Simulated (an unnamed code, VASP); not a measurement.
## Two plane-wave programs on NiGe

INCAR

```
PREC = Accurate ; ENCUT = 600
EDIFF = 1E-7 ; ISMEAR = 0
SIGMA = 0.1 ; LREAL = False
LASPH = True ; NELM = 120
ALGO = Normal ; ISIF = 3
LWAVE = False ; LCHARG = False
GGA = PE ; IBRION = 2
NSW = 100 ; EDIFFG = -0.01
GGA_COMPAT = False ; NELMIN = 4
```

The input KPOINTS:

```
regular mesh
0
Gamma
  10 16 12
```

The input POSCAR:

```
NiGe
1.0
    4.5405546254      0.0000000000      0.0000000000
    0.0000000000      2.7954344784      0.0000000000
    0.0000000000      0.0000000000      4.1745105736
Ni Ge
2 2
Direct
    0.7500000000      0.0000000000      0.6851985797
    0.2500000000      0.0000000000      0.3148014203
    0.7500000000      0.5000000000      0.2036433213
    0.2500000000      0.5000000000      0.7963566787
```

Input for the unnamed code:

```yaml
crystal:
  lattice:
    - [4.5405546254, 0.0, 0.0]
    - [0.0, 2.7954344784, 0.0]
    - [0.0, 0.0, 4.1745105736]
  atoms:
    - { symbol: Ni, position: [0.75, 0.0, 0.6851985797] }
    - { symbol: Ni, position: [0.25, 0.0, 0.3148014203] }
    - { symbol: Ge, position: [0.75, 0.5, 0.2036433213] }
    - { symbol: Ge, position: [0.25, 0.5, 0.7963566787] }
basis:
  ecutwfc: 420
kpoints:
  mp_grid: { grid: [10, 16, 12] }
hamiltonian:
  xc: pbe
scf:
  occupations: { method: gaussian, width: 0.1 }
output:
  forces: true
  stress: true
  eigenvalues: true
relax:
  adjacent_minimum: "off"
  f_tol: 0.01
  max_steps: 80
  cell: { stress_tol: 0.05 }
```

Alike in both runs: task relaxation of cell and atoms; functional PBE; k mesh 10 × 16 × 12; occupations gaussian, width 0.1 eV; no spin polarisation.

|  | VASP | unnamed code |
| --- | --- | --- |
| version | VASP 6.6.1 | unnamed code |
| potentials or method | VASP PAW PBE potentials, release 64 (Ni, Ge_d) | scalar-relativistic, plane waves, PAW |
| plane-wave cutoff (eV) | 600 | 420 |
| valence electrons in the cell | 48 | 64 |

```tsv
	VASP	unnamed code	unnamed code less VASP
gap on the k mesh at the Fermi level, each at its own relaxed structure (eV)	none	none	-
relaxed volume (Å³/atom)	13.32	13.32	-0.002
relaxed length of the cell vector where the two differ most in proportion (Å)	4.606	4.623	+0.0167
```

A gap of «none» marks a metal or a gap that the smearing closes. VASP's potentials hold 48 valence electrons a cell and the unnamed code's 64, so a difference there can come from the potentials and not from the codes.

Cost of the runs:

- unnamed code: 11 min of wall time on 1 thread (processor not recorded), started by `dft run input.yaml --threads 1 --pin off --max-ram 2560MiB --backend cpu --events-out ev --progress --plain --runs-dir out`.

Each time is that of a single run on a host shared with other jobs, which can slow it. The unnamed code's time covers its whole relaxation, of 7 steps. The unnamed code was a development build.
